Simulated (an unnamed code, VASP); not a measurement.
## Al3Cu: VASP beside the unnamed code

INCAR

```
SYSTEM = Al3Cu
PREC = Accurate
ENCUT = 520
EDIFF = 1E-6
ISMEAR = 0
SIGMA = 0.1
LREAL = .FALSE.
LASPH = .TRUE.
NELM = 60
ALGO = Fast
ISIF = 2
LWAVE = .FALSE.
LCHARG = .FALSE.
GGA = PS
NBANDS = 18
```

KPOINTS

```
Automatic mesh
0
G
  10 10 4
  0 0 0
```

Contents of POSCAR:

```
Al3Cu
1.0
    2.7556511709      0.0068593713      0.0121407218
    0.0068593713      2.8282971855      0.0047033599
    0.0328311123      0.0127188925      7.5882174053
Al Cu
3 1
Direct
   -0.0228853893     -0.0222252180      0.4968470408
    0.4830251217      0.4898903899      0.2382610015
    0.4760903076      0.5384974517      0.7670720734
    0.0095014776      0.0128975920      0.0065834851
```

Input for the unnamed code:

```yaml
crystal:
  lattice:
    - [2.7556511709, 0.0068593713, 0.0121407218]
    - [0.0068593713, 2.8282971855, 0.0047033599]
    - [0.0328311123, 0.0127188925, 7.5882174053]
  atoms:
    - { symbol: Al, position: [-0.0228853893, -0.022225218, 0.4968470408] }
    - { symbol: Al, position: [0.4830251217, 0.4898903899, 0.2382610015] }
    - { symbol: Al, position: [0.4760903076, 0.5384974517, 0.7670720734] }
    - { symbol: Cu, position: [0.0095014776, 0.012897592, 0.0065834851] }
basis:
  ecutwfc: 600
kpoints:
  mp_grid: { grid: [10, 10, 4] }
hamiltonian:
  xc: pbesol
scf:
  occupations: { method: gaussian, width: 0.1 }
output:
  forces: true
  stress: true
  eigenvalues: true
```

Change from the starting cell: ecut displaced: 600 eV.

Alike in both runs: task single point; functional PBEsol; k mesh 10 × 10 × 4; occupations gaussian, width 0.1 eV; no spin polarisation.

|  | VASP | unnamed code |
| --- | --- | --- |
| version | VASP 6.6.1 | unnamed code |
| potentials or method | VASP PAW PBE potentials, release 64 (Al, Cu), cutoff 520 eV | scalar-relativistic, plane waves, PAW |
| valence electrons in the cell | 20 | 28 |

VASP gave:

| Quantity | Value |
| --- | --- |
| gap on the k mesh at the Fermi level (eV) | none |
| pressure (GPa) | -0.9 |
| traceless stress, the component that is largest in VASP (GPa) | -2.18 |
| rms of the force components (eV/Å) | 0.331 |

Q: What did the unnamed code give for the same quantities?

A: gap on the k mesh at the Fermi level (eV): none; pressure (GPa): -0.8; traceless stress, the component that is largest in VASP (GPa): -2.18; rms of the force components (eV/Å): 0.337.

VASP's potentials were made for PBE, not for PBEsol. Atom by atom the forces differ by 0.007 eV/Å (rms over components). A gap of «none» marks a metal or a gap that the smearing closes. With one functional, cell and mesh, what is left measures potentials, basis and numerics. VASP's potentials hold 20 valence electrons a cell and the unnamed code's 28, so a difference there can come from the potentials and not from the codes.

How long it took:

|  | VASP | unnamed code |
| --- | --- | --- |
| wall time | not given | 39 s |
| run on | 1 core | 1 thread |
| processor | Intel Xeon 8259CL | Intel Xeon Platinum 8259CL (Skylake/Cascade Lake) |
| launch command | `mpirun -np 1 vasp_std > vasp.out` | `dft run input.yaml --threads 1 --pin off --max-ram 2560MiB --backend cpu --events-out ev --progress --plain --runs-dir out` |

Each run was timed once on a host shared with other jobs, which can slow it. A run may also have computed things that aren't shown. The unnamed code was a development build. These times show the scale of the cost.
